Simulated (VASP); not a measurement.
# Fe (P6_3/mmc) in VASP: a series of runs

Runs on Fe. Level: PBE. Tasks: electric field gradients.

All numbers are computed with VASP 6.6.1; they aren't measurements. Logs are shortened: lines on timing, memory, paths and dates and some standing lists are left out, and cuts for length are marked.

### 1 The cell of the first run

The structure is hexagonal, space group P6_3/mmc (No. 194). The conventional cell has a = 2.384 Å, b = 2.384 Å, c = 3.764 Å, α = 90.00°, β = 90.00°, γ = 120.00°. Fe (site symmetry -6m2) has 12 Fe at 2.33 to 2.38 Å within 3.1 Å.

### 2 Electric field gradients, PBE (volume scaled by 0.94)

INCAR

```
SYSTEM = Fe
ALGO     = Normal         ! electronic algorithm
EDIFF    = 1E-8           ! SCF threshold, eV
ENCUT    = 520            ! plane-wave cutoff, eV
GGA      = PE             ! functional
ISIF     = 2              ! what is computed and relaxed
ISMEAR   = -1             ! smearing method
LASPH    = .TRUE.         ! aspherical terms in the spheres
LCHARG   = .FALSE.        ! write CHGCAR
LEFG     = .TRUE.       
LREAL    = .FALSE.        ! projectors in reciprocal space
LWAVE    = .FALSE.        ! write WAVECAR
NBANDS   = 15             ! bands
NELM     = 100            ! most SCF steps
PREC     = Accurate       ! precision mode
SIGMA    = 0.08           ! smearing width, eV
```

KPOINTS

```
k-points
0
G
  17 17 10
  0 0 0
```

POSCAR

```
Fe
1.0
    2.3844669570      0.0000000000      0.0000000000
   -1.1922334785      2.0650089592      0.0000000000
    0.0000000000      0.0000000000      3.7635056374
Fe
2
Direct
    0.3333333333      0.6666666667      0.2500000000
    0.6666666667      0.3333333333      0.7500000000
```

Potentials or basis: VASP PAW PBE potentials, release 64 (Fe).

Launch:

```bash
cat potpaw_PBE.64/Fe/POTCAR > POTCAR
mpirun -np 1 vasp_std > vasp.out
```

OUTCAR:

```text
SYSTEM = Fe
   EDIFF = 1E-8
   ENCUT = 520
   GGA = PE
   ISIF = 2
   ISMEAR = -1
   LASPH = .TRUE.
   LREAL = .FALSE.
   NELM = 100
   PREC = Accurate

 ion  position               nearest neighbor table
   1  0.333  0.667  0.250-   2 2.33   2 2.33   2 2.33   2 2.33   2 2.33   2 2.33
   2  0.667  0.333  0.750-   1 2.33   1 2.33   1 2.33   1 2.33   1 2.33   1 2.33

  LATTYP: Found a hexagonal cell.
 ALAT       =     2.3844669570
 C/A-ratio  =     1.5783425417

  Lattice vectors:

 A1 = (   2.3844669570,   0.0000000000,   0.0000000000)
 A2 = (  -1.1922334785,   2.0650089592,   0.0000000000)
 A3 = (   0.0000000000,   0.0000000000,   3.7635056374)

Analysis of symmetry for initial positions (statically):
=====================================================================
 Subroutine PRICEL returns:
 Original cell was already a primitive cell.

 Routine SETGRP: Setting up the symmetry group for a
 hexagonal supercell.

 Subroutine GETGRP returns: Found 24 space group operations
 (whereof 12 operations were pure point group operations)
 out of a pool of 24 trial point group operations.

The static configuration has the point symmetry D_3d.
 The point group associated with its full space group is D_6h.

Analysis of symmetry for dynamics (positions and initial velocities):
=====================================================================
 Subroutine PRICEL returns:
 Original cell was already a primitive cell.

 Routine SETGRP: Setting up the symmetry group for a
 hexagonal supercell.

 Subroutine GETGRP returns: Found 24 space group operations
 (whereof 12 operations were pure point group operations)
 out of a pool of 24 trial point group operations.

The dynamic configuration has the point symmetry D_3d.
 The point group associated with its full space group is D_6h.

 Subroutine INISYM returns: Found 24 space group operations
 (whereof 12 operations are pure point group operations),
 and found     1 'primitive' translations

----------------------------------------------------------------------------------------

                                     Primitive cell

  volume of cell :      18.5313

  direct lattice vectors                    reciprocal lattice vectors
     2.384466957  0.000000000  0.000000000     0.419380943  0.242129700  0.000000000
    -1.192233478  2.065008959  0.000000000     0.000000000  0.484259400  0.000000000
     0.000000000  0.000000000  3.763505637     0.000000000  0.000000000  0.265709712

  length of vectors
     2.384466957  2.384466957  3.763505637     0.484259400  0.484259400  0.265709712

  position of ions in fractional coordinates (direct lattice)
     0.333333333  0.666666667  0.250000000
     0.666666667  0.333333333  0.750000000

  ion indices of the primitive-cell ions
   primitive index   ion index
                 1           1
                 2           2

----------------------------------------------------------------------------------------

 KPOINTS: k-points

Automatic generation of k-mesh.
 Grid dimensions read from file:
 generate k-points for:   17   17   10

 Generating k-lattice:

  Cartesian coordinates                     Fractional coordinates (reciprocal lattice)
     0.024669467  0.014242924  0.000000000     0.058823529 -0.000000000  0.000000000
     0.000000000  0.028485847  0.000000000     0.000000000  0.058823529  0.000000000
     0.000000000  0.000000000  0.026570971     0.000000000  0.000000000  0.100000000

  Length of vectors
     0.028485847  0.028485847  0.026570971

  Shift w.r.t. Gamma in fractional coordinates (k-lattice)
     0.000000000  0.000000000  0.000000000

 Subroutine IBZKPT returns following result:
 ===========================================

 Found    198 irreducible k-points:

 Following reciprocal coordinates:
            Coordinates               Weight
  0.000000  0.000000  0.000000      1.000000
  0.058824  0.000000  0.000000      6.000000
  0.117647  0.000000  0.000000      6.000000
  0.176471  0.000000  0.000000      6.000000
  0.235294  0.000000  0.000000      6.000000
  0.294118  0.000000  0.000000      6.000000
[... 16 lines left out ...]
  0.411765  0.117647  0.000000     12.000000
  0.176471  0.176471  0.000000      6.000000
 [... further k-points ...]
   k-points           NKPTS =    198   k-points in BZ     NKDIM =    198   number of bands    NBANDS=     15
   number of dos      NEDOS =    301   number of ions     NIONS =      2
   total plane-waves  NPLWV =   9072
   dimension x,y,z NGX =    18 NGY =   18 NGZ =   28
   dimension x,y,z NGXF=    36 NGYF=   36 NGZF=   56
   ions per type =               2
   NGX,Y,Z   is equivalent  to a cutoff of  12.55, 12.55, 12.37 a.u.
   NGXF,Y,Z  is equivalent  to a cutoff of  25.10, 25.10, 24.74 a.u.
 SYSTEM =  Fe
   PREC   = accura    normal or accurate (medium, high low for compatibility)
   ISTART =      0    job   : 0-new  1-cont  2-samecut
   ICHARG =      2    charge: 1-file 2-atom 10-const
   ISPIN  =      1    spin polarized calculation?
   LNONCOLLINEAR =      F non collinear calculations
   LSORBIT =      F    spin-orbit coupling
   LASPH  =      T    aspherical Exc in radial PAW
   ENCUT  =  520.0 eV  38.22 Ry    6.18 a.u.   4.43  4.43  7.00*2*pi/ulx,y,z
   NELM   =    100;   NELMIN=  2; NELMDL= -5     # of ELM steps
   EDIFF  = 0.1E-07   stopping-criterion for ELM
   LREAL  =      F    real-space projection
   EDIFFG = 0.1E-06   stopping-criterion for IOM
   NSW    =      0    number of steps for IOM
   IBRION =     -1    ionic relax: 0-MD 1-quasi-New 2-CG
   NFREE  =      0    steps in history (QN), initial steepest desc. (CG)
   ISIF   =      2    stress and relaxation
   ISYM   =      2    0-nonsym 1-usesym 2-fastsym
   POTIM  = 0.5000    time-step for ionic-motion
   TEBEG  =    0.0;   TEEND  =   0.0 temperature during run
   PSTRESS=    0.0 pullay stress
   NELECT =      16.0000    total number of electrons
   NUPDOWN=      -1.0000    fix difference up-down
   EMIN   =  10.00;   EMAX   =-10.00  energy-range for DOS
   EFERMI =   0.00;   METHOD = LEGACY
   ISMEAR =    -1;   SIGMA  =   0.08  broadening in eV -4-tet -1-fermi 0-gaus
   EFERMI_NEDOS =   21; number of points for ismear=-14 and -15
   IALGO  =     38    algorithm
   IMIX   =      4    mixing-type and parameters
     AMIX     =   0.40;   BMIX     =  1.00
     AMIX_MAG =   1.60;   BMIX_MAG =  1.00
  volume/ion in A,a.u.               =       9.27        62.53
  Fermi-wavevector in a.u.,A,eV,Ry     =   1.558881  2.945857 33.063641  2.430109
  Thomas-Fermi vector in A             =   2.662321
   LORBIT       =      0    0 simple, 1 ext, 2 COOP (PROOUT), +10 PAW based schemes
   GGA     = PE    functional components
   LHFCALC =     F    Hartree Fock is set to
   AEXX    =    0.0000 exact exchange contribution
   IVDW    =     0    specifies the selected vdW correction
   LEPSILON=     F    determine dielectric tensor
   LRPA    =     F    only Hartree local field effects (RPA)
 non-spin polarized calculation
  energy-cutoff  :      520.00
  volume of cell :       18.53
 maximum number of plane-waves:       523
 NGX is ok and might be reduce to    18
   NGX =  9   NGY =  9   NGZ = 13

 number of electron      16.0000000 magnetization

 Free energy of the ion-electron system (eV)
  ---------------------------------------------------
  ext. energy  EPLUGINS =         0.00000000
  ---------------------------------------------------
  free energy    TOTEN  =       -16.15667118 eV

  energy without entropy =      -16.10763070  energy(sigma->0) =      -16.13215094

 E-fermi :   8.0496     XC(G=0): -14.3571

 val. band max:        8.0436087466   @ k =   0.2941   0.0000   0.2000
 cond. band min:       8.0524556084   @ k =   0.2941   0.0000   0.0000
 fundamental gap:      0.0088468618
 Fermi energy:         8.0496069904

 k-point     1 :       0.0000    0.0000    0.0000
  band No.  band energies     occupation
      1      -1.4280      2.00000
      2       2.5090      2.00000
      3       6.1399      2.00000
      4       6.1399      2.00000
      5       6.3079      2.00000
      6       6.6840      2.00000
      7       6.6840      2.00000
      8       7.0678      1.99999
      9       7.0678      1.99999
     10       8.6597      0.00097
     11       8.8601      0.00008
     12       8.8601      0.00008
     13      17.8618      0.00000
     14      30.6844      0.00000
     15      34.6938      0.00000

 k-point     2 :       0.0588    0.0000    0.0000
  band No.  band energies     occupation
      1      -1.2886      2.00000
      2       2.6015      2.00000
      3       5.9322      2.00000
      4       6.2229      2.00000
      5       6.4817      2.00000
      6       6.6422      2.00000
      7       6.7566      2.00000
      8       6.9645      2.00000
      9       7.0093      2.00000
     10       7.7232      1.96677
     11       8.8891      0.00006
     12       9.9723      0.00000
     13      17.8646      0.00000
     14      30.2741      0.00000
     15      33.3907      0.00000

 k-point     3 :       0.1176    0.0000    0.0000
  band No.  band energies     occupation
      1      -0.8801      2.00000
      2       2.8561      2.00000
      3       5.6140      2.00000
      4       6.4091      2.00000
      5       6.4651      2.00000
      6       6.5007      2.00000
      7       6.7571      2.00000
      8       6.8527      2.00000
      9       6.9677      2.00000
     10       7.1863      1.99996
     11       8.9618      0.00002
     12      11.2862      0.00000
     13      17.8772      0.00000
     14      28.6960      0.00000
     15      32.0824      0.00000
[... 343 lines left out ...]
 k-point    23 :       0.4118    0.1176    0.0000
  band No.  band energies     occupation
      1       3.1364      2.00000
      2       3.3579      2.00000
      3       3.3613      2.00000
      4       5.3696      2.00000
      5       5.7131      2.00000
      6       6.2492      2.00000
      7       6.8716      2.00000
      8       8.9222      0.00004
      9       9.0571      0.00001
     10       9.1987      0.00000
     11      11.3496      0.00000
     12      14.1353      0.00000
     13      20.5682      0.00000
     14      21.2628      0.00000
     15      22.1899      0.00000

 k-point    24 :       0.1765    0.1765    0.0000
  band No.  band energies     occupation
      1       1.7685      2.00000
      2       3.9042      2.00000
      3       4.2563      2.00000
      4       4.4400      2.00000
      5       5.8709      2.00000
      6       6.3323      2.00000
      7       6.7798      2.00000
      8       7.5118      1.99760
      9       8.1682      0.37024
     10       8.7812      0.00021
     11       9.1104      0.00000
     12      16.0728      0.00000
     13      18.1979      0.00000
     14      22.4500      0.00000
     15      23.4032      0.00000

 [... further k-points ...]

------------------------ aborting loop because EDIFF is reached ----------------------------------------

  FORCE on cell =-STRESS in cart. coord.  units (eV):
  Direction    XX          YY          ZZ          XY          YZ          ZX
  --------------------------------------------------------------------------------------
  -------------------------------------------------------------------------------------
  Total        3.8323940      3.8323940      4.0852332      0.0000000     -0.0000000      0.0000000
  in kB      331.3407998    331.3407998    353.2007460      0.0000000     -0.0000000      0.0000000
  external PRESSURE =     338.6274485 kB  Pullay stress =       0.0000000 kB

 VOLUME and BASIS-vectors are now :
 -----------------------------------------------------------------------------
  energy-cutoff  :      520.00
  volume of cell :       18.53
      direct lattice vectors                 reciprocal lattice vectors
     2.384466957  0.000000000  0.000000000     0.419380943  0.242129700  0.000000000
    -1.192233478  2.065008959  0.000000000     0.000000000  0.484259400  0.000000000
     0.000000000  0.000000000  3.763505637     0.000000000  0.000000000  0.265709712

 POSITION                                       TOTAL-FORCE (eV/Angst)
 -----------------------------------------------------------------------------------
     -0.00000      1.37667      0.94088         0.000000      0.000000      0.000000
      1.19223      0.68834      2.82263        -0.000000     -0.000000      0.000000
 -----------------------------------------------------------------------------------
    total drift:                                0.000000     -0.000000     -0.000000

  FREE ENERGIE OF THE ION-ELECTRON SYSTEM (eV)
  ---------------------------------------------------
  free  energy   TOTEN  =       -16.1566711780 eV

  energy  without entropy=      -16.1076306972  energy(sigma->0) =      -16.13215094

 Electric field gradients (V/A^2)
---------------------------------------------------------------------
 ion       V_xx      V_yy      V_zz      V_xy      V_xz      V_yz
---------------------------------------------------------------------
   1       4.376     4.377    -8.752     0.001     0.000    -0.000
   2       4.376     4.377    -8.752     0.001    -0.000     0.000
---------------------------------------------------------------------

 Electric field gradients after diagonalization (V/A^2)
 (convention: |V_zz| > |V_xx| > |V_yy|)
----------------------------------------------------------------------
 ion       V_xx      V_yy      V_zz     asymmetry (V_yy - V_xx)/ V_zz
----------------------------------------------------------------------
   1       4.377     4.375    -8.752       0.000
   2       4.377     4.375    -8.752       0.000
----------------------------------------------------------------------

           NMR quadrupolar parameters

 Cq : quadrupolar parameter    Cq=e*Q*V_zz/h
 eta: asymmetry parameters     (V_yy - V_xx)/ V_zz
 Q  : nuclear electric quadrupole moment in mb (millibarn)
----------------------------------------------------------------------
 ion       Cq(MHz)       eta       Q (mb)
----------------------------------------------------------------------
   1      -0.021       0.000       1.000
   2      -0.021       0.000       1.000
----------------------------------------------------------------------
```

Run time: 32 s. Hardware: 1 thread of Intel Xeon Platinum 8488C (Sapphire Rapids), shared host; peak memory 0.16 GiB.

What came out:

```yaml
Free_energy: -16.1567 eV
Pressure: 33.9 GPa
Band_gap_on_the_k_mesh: zero (band 8 reaches 9.01 eV, above the bottom of band 9 at 6.91 eV)
```

Electric field gradients, principal values (V/Å²):
```csv
atom,least,middle,greatest (by size)
1 Fe,4.375,4.377,-8.752
2 Fe,4.375,4.377,-8.752
```

Caveat: without QUAD_EFG the Cq values of the log hold for a quadrupole moment of 1 mb, not for the nuclei; the run has no spin polarisation. Spin polarisation is off, so any magnetic state and its effect on volume and gap are missing.

(Continued in part 2 of 3.)
